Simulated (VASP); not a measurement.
# Al15Zn8CO32 (a cell with a defect) in VASP: single point with PBEsol

Aim: the single point of Al15Zn8CO32 (a cell with a defect) with PBEsol.

All numbers are computed with VASP 6.6.1; they aren't measurements. Logs are shortened: lines on timing, memory, paths and dates and some standing lists are left out, and cuts for length are marked.

### Step 1. The cell of the first run

The cell holds a defect, 56 atoms: a = 8.091 Å, b = 8.091 Å, c = 8.091 Å, α = 90.00°, β = 90.00°, γ = 90.00°.

### Step 2. Single point, PBEsol, collinear spin

INCAR

```
SYSTEM = Al15Zn8CO32
PREC     = Accurate       ! precision mode
ENCUT    = 520            ! plane-wave cutoff, eV
EDIFF    = 1E-6           ! SCF threshold, eV
ISMEAR   = -1             ! smearing method
SIGMA    = 0.05           ! smearing width, eV
LREAL    = Auto         
LASPH    = .TRUE.         ! aspherical terms in the spheres
NELM     = 200            ! most SCF steps
ALGO     = Normal         ! electronic algorithm
ISIF     = 2              ! what is computed and relaxed
LWAVE    = .FALSE.        ! write WAVECAR
LCHARG   = .TRUE.         ! write CHGCAR
ISPIN    = 2              ! spin polarisation
MAGMOM   = 0 0 0 0 0 0 0 0 0 0 0 0 0 0 0 0 0 0 0 0 0 0 0 0 0 0 0 0 0 0 0 0 0 0 0 0 0.143 0.143 0.143 0.143 0 0.143 0.143 0 0 0 0 0 0 0 0 0 0 0 0 0.143 ! initial moments
LORBIT   = 11             ! projections on sites
GGA      = PS             ! functional
LELF     = .TRUE.         ! ELF
LVHAR    = .TRUE.       
NBANDS   = 206            ! bands
ISYM     = 0            
GGA_COMPAT= .FALSE.
```

KPOINTS

```
Automatic mesh
0
Gamma
  1 1 1
  0.25 0.25 0.25
```

POSCAR

```
Al15Zn8CO32
1.0
    8.0908070000      0.0000000000      0.0000000000
    0.0000000000      8.0908070000      0.0000000000
    0.0000000000      0.0000000000      8.0908070000
Zn Al O C
8 15 32 1
Direct
    0.8782900000      0.3722200000      0.3692890000
    0.3735190000      0.8770910000      0.3738840000
    0.3689820000      0.3721830000      0.8786780000
    0.1281620000      0.1243870000      0.1285100000
    0.8740520000      0.8730200000      0.8744420000
    0.6213110000      0.6271340000      0.1265070000
    0.6327450000      0.1184160000      0.6330980000
    0.1261940000      0.6271250000      0.6216800000
    0.4993400000      0.0000530000      0.9998040000
    0.7516180000      0.2491760000      0.0000130000
    0.7485830000      0.0021810000      0.2492070000
    0.0017430000      0.5001660000      0.0020760000
    0.2493830000      0.7500560000      0.9983050000
    0.9994240000      0.0000380000      0.4997410000
    0.2389000000      0.2608030000      0.5005240000
    0.2570390000      0.5051000000      0.2573820000
    0.5002350000      0.2608670000      0.2393310000
    0.7389520000      0.7583680000      0.4975260000
    0.2488340000      0.0021740000      0.7489420000
    0.7597520000      0.5019070000      0.7601100000
    0.9978890000      0.7500550000      0.2497600000
    0.9996550000      0.2491760000      0.7519700000
    0.4971590000      0.7584310000      0.7393440000
    0.5137070000      0.0209070000      0.2360370000
    0.7350870000      0.2379180000      0.2337770000
    0.5155630000      0.2344080000      0.0061510000
    0.7362950000      0.0128260000      0.0134170000
    0.0103490000      0.5155500000      0.2339410000
    0.2342020000      0.7393430000      0.2345860000
    0.0128390000      0.7370540000      0.0131970000
    0.2336140000      0.5155280000      0.0106860000
    0.0130610000      0.0128150000      0.7366780000
    0.2334170000      0.2379200000      0.7354350000
    0.0057640000      0.2344120000      0.5159270000
    0.2356630000      0.0208800000      0.5140780000
    0.2695700000      0.2587730000      0.2698990000
    0.4792040000      0.4814000000      0.2352480000
    0.5056270000      0.2917400000      0.5058870000
    0.2348420000      0.4813250000      0.4795510000
    0.5198160000      0.4937290000      0.7157270000
    0.7347040000      0.7302620000      0.7351150000
    0.5186870000      0.7673400000      0.5190820000
    0.7153950000      0.4938460000      0.5201430000
    0.7608050000      0.7653670000      0.2642000000
    0.9850200000      0.9863040000      0.2637310000
    0.9770730000      0.7626310000      0.4865900000
    0.7656320000      0.9923450000      0.4845970000
    0.7670090000      0.2640990000      0.7673640000
    0.9872600000      0.4864640000      0.7648110000
    0.9880450000      0.2632200000      0.9883980000
    0.7644740000      0.4864740000      0.9876220000
    0.2638310000      0.7653500000      0.7612060000
    0.4842200000      0.9923760000      0.7660080000
    0.4861800000      0.7626380000      0.9774670000
    0.2633580000      0.9863080000      0.9853930000
    0.5483530000      0.4499830000      0.5486860000
```

Potentials or basis: VASP PAW PBE potentials, release 64 (Zn, Al, O, C).

Run with:

```console
cat potpaw_PBE.64/Zn/POTCAR potpaw_PBE.64/Al/POTCAR potpaw_PBE.64/O/POTCAR potpaw_PBE.64/C/POTCAR > POTCAR
mpirun -np 1 vasp_std > vasp.out
```

OUTCAR:

```text
SYSTEM = Al15Zn8CO32
   PREC = Accurate
   ENCUT = 520
   EDIFF = 1E-6
   ISMEAR = -1
   LREAL = Auto
   LASPH = .TRUE.
   NELM = 200
   ISIF = 2
   ISPIN = 2
   LORBIT = 11
   GGA = PS
   ISYM = 0

 ion  position               nearest neighbor table
   1  0.878  0.372  0.369-  28 1.92  34 1.93  25 1.93  43 2.05
   2  0.374  0.877  0.374-  42 1.88  29 1.94  35 1.97  24 1.97
   3  0.369  0.372  0.879-  31 1.92  26 1.93  33 1.93  40 2.05
   4  0.128  0.124  0.129-  55 1.95  45 1.95  36 1.95  50 1.96
   5  0.874  0.873  0.874-  30 1.93  27 1.95  32 1.95  41 1.97
   6  0.621  0.627  0.127-  37 1.87  44 1.94  54 1.96  51 1.97
   7  0.633  0.118  0.633-  47 1.91  53 1.91  48 1.94  38 2.02
   8  0.126  0.627  0.622-  39 1.87  52 1.94  46 1.96  49 1.97
   9  0.499  0.000  1.000-  53 1.90  26 1.90  55 1.92  24 1.92  27 1.92  54 1.93  11 2.85  13 2.86
                            17 2.87  19 2.87  10 2.87  23 2.87
  10  0.752  0.249  0.000-  48 1.89  25 1.90  26 1.91  50 1.92  27 1.92  51 1.93  17 2.81  20 2.82
                            22 2.84  11 2.84  12 2.87   9 2.87
  11  0.749  0.002  0.249-  24 1.91  47 1.91  27 1.91  25 1.91  45 1.92  44 1.92  18 2.82  10 2.84
                             9 2.85  14 2.87  21 2.87  17 2.90
  12  0.002  0.500  0.002-  28 1.88  31 1.88  30 1.92  50 1.92  49 1.93  51 1.93  20 2.77  13 2.85
                            21 2.85  22 2.87  10 2.87  16 2.92
  13  0.249  0.750  0.998-  31 1.90  29 1.92  55 1.92  30 1.92  52 1.93  54 1.93  12 2.85   9 2.86
[... 40 lines left out ...]
  43  0.715  0.494  0.520-  56 1.42  20 1.98   1 2.05  18 2.16
  44  0.761  0.765  0.264-  18 1.90  11 1.92  21 1.93   6 1.94
  45  0.985  0.986  0.264-  14 1.92  21 1.92  11 1.92   4 1.95
  46  0.977  0.763  0.487-  21 1.93  18 1.93  14 1.93   8 1.96
  47  0.766  0.992  0.485-  14 1.90   7 1.91  18 1.91  11 1.91
  48  0.767  0.264  0.767-  22 1.89  10 1.89  20 1.93   7 1.94
  49  0.987  0.486  0.765-  20 1.85  22 1.93  12 1.93   8 1.97
  50  0.988  0.263  0.988-  10 1.92  22 1.92  12 1.92   4 1.96
  51  0.764  0.486  0.988-  20 1.85  10 1.93  12 1.93   6 1.97
  52  0.264  0.765  0.761-  23 1.90  19 1.92  13 1.93   8 1.94
  53  0.484  0.992  0.766-   9 1.90  23 1.91   7 1.91  19 1.91
  54  0.486  0.763  0.977-  13 1.93  23 1.93   9 1.93   6 1.96
  55  0.263  0.986  0.985-   9 1.92  13 1.92  19 1.92   4 1.95
  56  0.548  0.450  0.549-  38 1.37  40 1.42  43 1.42  20 2.46

IMPORTANT INFORMATION: All symmetrisations will be switched off!
NOSYMM: (Re-)initialisation of all symmetry stuff for point group C_1.

----------------------------------------------------------------------------------------

                                     Primitive cell

  volume of cell :     529.6336

  direct lattice vectors                    reciprocal lattice vectors
     8.090807000  0.000000000  0.000000000     0.123597065  0.000000000  0.000000000
     0.000000000  8.090807000  0.000000000     0.000000000  0.123597065  0.000000000
     0.000000000  0.000000000  8.090807000     0.000000000  0.000000000  0.123597065

  length of vectors
     8.090807000  8.090807000  8.090807000     0.123597065  0.123597065  0.123597065

  position of ions in fractional coordinates (direct lattice)
     0.878290000  0.372220000  0.369289000
     0.373519000  0.877091000  0.373884000
     0.368982000  0.372183000  0.878678000
     0.128162000  0.124387000  0.128510000
     0.874052000  0.873020000  0.874442000
     0.621311000  0.627134000  0.126507000
[... 48 lines left out ...]
     0.263358000  0.986308000  0.985393000
     0.548353000  0.449983000  0.548686000

  ion indices of the primitive-cell ions
   primitive index   ion index
                 1           1
                 2           2
                 3           3
                 4           4
                 5           5
                 6           6
[... 48 lines left out ...]
                55          55
                56          56

----------------------------------------------------------------------------------------

 KPOINTS: Automatic mesh

Automatic generation of k-mesh.
 Grid dimensions read from file:
 generate k-points for:    1    1    1

 Generating k-lattice:

  Cartesian coordinates                     Fractional coordinates (reciprocal lattice)
     0.123597065  0.000000000  0.000000000     1.000000000  0.000000000  0.000000000
     0.000000000  0.123597065  0.000000000     0.000000000  1.000000000  0.000000000
     0.000000000  0.000000000  0.123597065     0.000000000  0.000000000  1.000000000

  Length of vectors
[... 43 lines left out ...]
   TEBEG  =    0.0;   TEEND  =   0.0 temperature during run
   PSTRESS=    0.0 pullay stress
   NELECT =     337.0000    total number of electrons
   NUPDOWN=      -1.0000    fix difference up-down
   EMIN   =  10.00;   EMAX   =-10.00  energy-range for DOS
   EFERMI =   0.00;   METHOD = LEGACY
   ISMEAR =    -1;   SIGMA  =   0.05  broadening in eV -4-tet -1-fermi 0-gaus
   EFERMI_NEDOS =   21; number of points for ismear=-14 and -15
   IALGO  =     38    algorithm
   IMIX   =      4    mixing-type and parameters
     AMIX     =   0.40;   BMIX     =  1.00
     AMIX_MAG =   1.60;   BMIX_MAG =  1.00
  volume/ion in A,a.u.               =       9.46        63.82
  Fermi-wavevector in a.u.,A,eV,Ry     =   1.408077  2.660879 26.975996  1.982680
  Thomas-Fermi vector in A             =   2.530271
   LORBIT       =     11    0 simple, 1 ext, 2 COOP (PROOUT), +10 PAW based schemes
   GGA     = PS    functional components
   LHFCALC =     F    Hartree Fock is set to
   AEXX    =    0.0000 exact exchange contribution
   IVDW    =     0    specifies the selected vdW correction
   LEPSILON=     F    determine dielectric tensor
   LRPA    =     F    only Hartree local field effects (RPA)
 spin polarized calculation
  energy-cutoff  :      520.00
  volume of cell :      529.63
 maximum number of plane-waves:     14300
   NGX = 31   NGY = 31   NGZ = 31

 number of electron     337.0000063 magnetization       1.0000041

 Free energy of the ion-electron system (eV)
  ---------------------------------------------------
  ext. energy  EPLUGINS =         0.00000000
  ---------------------------------------------------
  free energy    TOTEN  =      -391.64070629 eV

  energy without entropy =     -391.64070627  energy(sigma->0) =     -391.64070628

 E-fermi :   7.4095     XC(G=0): -11.6402

 val. band max:        6.4992961831   @ k =   0.2500  -0.2500   0.2500
 cond. band min:       8.3152487932   @ k =   0.2500   0.2500   0.2500
 fundamental gap:      1.8159526101
 Fermi energy:         7.4095475169

 spin component 1

 k-point     1 :       0.2500    0.2500    0.2500
  band No.  band energies     occupation
      1     -17.5292      1.00000
      2     -15.1465      1.00000
      3     -14.7269      1.00000
      4     -14.5825      1.00000
      5     -14.5081      1.00000
      6     -14.4428      1.00000
[... 721 lines left out ...]
    179      11.8096      0.00000
    180      11.9606      0.00000
 Fermi energy:         7.4095475169

 spin component 2

 k-point     1 :       0.2500    0.2500    0.2500
  band No.  band energies     occupation
      1     -17.3402      1.00000
      2     -15.0551      1.00000
      3     -14.7062      1.00000
      4     -14.5503      1.00000
      5     -14.5053      1.00000
      6     -14.3671      1.00000
[... 721 lines left out ...]
    179      11.8558      0.00000
    180      11.9774      0.00000
 [bands above 180 left out]

------------------------ aborting loop because EDIFF is reached ----------------------------------------

  FORCE on cell =-STRESS in cart. coord.  units (eV):
  Direction    XX          YY          ZZ          XY          YZ          ZX
  --------------------------------------------------------------------------------------
  -------------------------------------------------------------------------------------
  Total        5.8707020      4.2521590      5.8406401     -1.9074573     -1.8950287      1.5593497
  in kB       17.7592694     12.8630677     17.6683300     -5.7701869     -5.7325897      4.7171379
  external PRESSURE =      16.0968890 kB  Pullay stress =       0.0000000 kB

 VOLUME and BASIS-vectors are now :
 -----------------------------------------------------------------------------
  energy-cutoff  :      520.00
  volume of cell :      529.63
      direct lattice vectors                 reciprocal lattice vectors
     8.090807000  0.000000000  0.000000000     0.123597065  0.000000000  0.000000000
     0.000000000  8.090807000  0.000000000     0.000000000  0.123597065  0.000000000
     0.000000000  0.000000000  8.090807000     0.000000000  0.000000000  0.123597065

 POSITION                                       TOTAL-FORCE (eV/Angst)
 -----------------------------------------------------------------------------------
      7.10607      3.01156      2.98785        -0.006032      0.026234      0.028998
      3.02207      7.09637      3.02502        -0.005742      0.020279     -0.007362
      2.98536      3.01126      7.10921         0.024281      0.025800     -0.010665
      1.03693      1.00639      1.03975        -0.007368     -0.001046     -0.005908
      7.07179      7.06344      7.07494         0.006368      0.013607      0.004286
      5.02691      5.07402      1.02354         0.016331      0.007075     -0.023470
[... 48 lines left out ...]
      2.13078      7.98003      7.97262         0.046563     -0.032548     -0.025717
      4.43662      3.64073      4.43931        -0.087447      0.113242     -0.085557
 -----------------------------------------------------------------------------------
    total drift:                               -0.024944     -0.010070     -0.017163

  FREE ENERGIE OF THE ION-ELECTRON SYSTEM (eV)
  ---------------------------------------------------
  free  energy   TOTEN  =      -391.6407062895 eV

  energy  without entropy=     -391.6407062684  energy(sigma->0) =     -391.64070628

 total charge

# of ion       s       p       d       tot
------------------------------------------
    1        0.456   0.510   9.910  10.876
    2        0.461   0.534   9.918  10.913
    3        0.456   0.510   9.911  10.876
    4        0.457   0.522   9.913  10.892
    5        0.458   0.525   9.914  10.897
    6        0.467   0.545   9.922  10.934
[... 48 lines left out ...]
   55        1.542   3.579   0.000   5.121
   56        0.809   1.525   0.000   2.334
--------------------------------------------------
tot         58.623 126.365  79.327 264.315

 magnetization (x)

# of ion       s       p       d       tot
------------------------------------------
    1        0.001   0.001   0.001   0.003
    2       -0.000   0.000   0.000   0.000
    3        0.001   0.001   0.001   0.003
    4        0.000   0.000   0.000   0.000
    5        0.000  -0.000   0.000   0.000
    6       -0.000  -0.000   0.001   0.000
[... 48 lines left out ...]
   55        0.000   0.000   0.000   0.000
   56        0.095   0.351   0.000   0.446
--------------------------------------------------
tot          0.129   0.540   0.007   0.675
```

Run time: 55 min. Hardware: 1 thread of Intel Xeon 8259CL, shared host; peak memory 1 GiB.

What came out:

```
Free energy                                           : -391.6407 eV
Pressure                                              : 1.6 GPa
Largest force                                         : 0.210 eV/Å
Band gap on the k mesh                                : 1.82 eV
Net moment                                            : 1.00 μB per cell
Site moments                                          : Zn +0.00, +0.02 (each value once); Al +0.00, -0.00, +0.01 (each value once); O +0.00, -0.00, +0.02, +0.03, +0.04 (each value once); C +0.45 μB
Valence electrons inside the program's atomic spheres : Zn 10.88, 10.91, 10.89, 10.90, 10.93, 10.92 (each value once); Al 0.72, 0.73, 0.71, 0.74 (each value once); O 5.11, 5.13, 5.12, 5.14 (each value once); C 2.33
```

Forces in eV/Å, atoms in the order of the input:
```
Zn  -0.006  0.026  0.029
Zn  -0.006  0.020 -0.007
Zn   0.024  0.026 -0.011
Zn  -0.007 -0.001 -0.006
Zn   0.006  0.014  0.004
Zn   0.016  0.007 -0.023
Zn  -0.015  0.013 -0.015
Zn  -0.024  0.006  0.015
Al  -0.003  0.002  0.000
Al   0.001 -0.004  0.003
Al  -0.001  0.006  0.006
Al   0.000 -0.008  0.000
Al   0.001  0.004 -0.008
Al  -0.004  0.000 -0.002
Al   0.017 -0.019 -0.001
Al  -0.006 -0.003 -0.003
Al  -0.005 -0.023  0.013
Al   0.022 -0.020 -0.002
Al   0.006  0.007  0.003
Al  -0.028 -0.016 -0.027
Al  -0.003  0.003  0.003
Al   0.003 -0.002  0.001
Al  -0.003 -0.024  0.023
O    0.014  0.022 -0.035
O   -0.030 -0.026 -0.029
O    0.048 -0.048  0.028
O   -0.044  0.027  0.027
O    0.032  0.033 -0.044
O   -0.018 -0.015 -0.020
O    0.026 -0.047  0.027
O   -0.047  0.038  0.035
O    0.024  0.025 -0.042
O   -0.027 -0.027 -0.032
O    0.027 -0.051  0.043
O   -0.037  0.021  0.015
O    0.028  0.015  0.029
O   -0.022 -0.019  0.041
O   -0.096 -0.161 -0.095
O    0.043 -0.013 -0.024
O    0.006  0.071  0.137
O   -0.017 -0.023 -0.020
O    0.013 -0.045  0.014
O    0.135  0.065  0.005
O    0.023  0.019  0.015
O   -0.025 -0.033  0.047
O   -0.024  0.037 -0.016
O    0.049 -0.031 -0.041
O    0.018  0.031  0.016
O   -0.013 -0.015  0.033
O   -0.026  0.039 -0.025
O    0.031 -0.015 -0.012
O    0.017  0.021  0.021
O   -0.039 -0.031  0.048
O   -0.012  0.039 -0.028
O    0.047 -0.033 -0.026
C   -0.087  0.113 -0.086
```

Caveat: the PAW data sets were made with another functional, which shifts forces and pressure a little.
